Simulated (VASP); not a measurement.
Write the native input for VASP 6.6.1 that does the following.

* Task: single point
* Functional: LDA
* Potentials or basis: VASP PAW LDA potentials, release 64 (B, N)
* Cutoff: 520 eV
* k mesh: 12 × 12 × 1
* Occupations: gaussian, width 0.02 eV
* Spin: no spin polarisation
* Dipole correction: yes
* Further INCAR settings: ALGO = Normal; EDIFF = 1e-06; NBANDS = 11; NELMDL = -8

The structure of BN lies in POSCAR:

```
BN
1.0
    2.3970000000      0.0000000000      0.0000000000
   -1.1985000000      2.0758628929      0.0000000000
    0.0000000000      0.0000000000     28.0000000000
B N
1 1
Direct
    0.3333333333      0.6666666667      0.5101964286
    0.6666666667      0.3333333333      0.4898035714
```

One way to write it, as run:

INCAR

```
SYSTEM = BN
PREC = Accurate
ENCUT = 520
EDIFF = 1E-6
ISMEAR = 0
SIGMA = 0.02
LREAL = .FALSE.
LASPH = .TRUE.
NELM = 120
ALGO = Normal
ISIF = 2
LWAVE = .FALSE.
LCHARG = .FALSE.
LDIPOL = .TRUE.
IDIPOL = 3
DIPOL = 0.5 0.5 0.500
NBANDS = 11
GGA_COMPAT = .FALSE.
NELMDL = -8
```

KPOINTS

```
Automatic mesh
0
G
  12 12 1
  0 0 0
```

Potentials or basis: VASP PAW LDA potentials, release 64 (B, N).

Launch:

```console
$ cat potpaw_LDA.64/B/POTCAR potpaw_LDA.64/N/POTCAR > POTCAR
$ mpirun -np 1 vasp_std > vasp.out
```

It gave:

```json
{"Largest force": "8.614 eV/Å", "Band gap on the k mesh": "0.56 eV"}
```

It took 54 s on 1 thread of Intel(R) Xeon(R) Platinum 8488C (Sapphire Rapids), with other jobs on the host, peak memory 0.2 GiB.
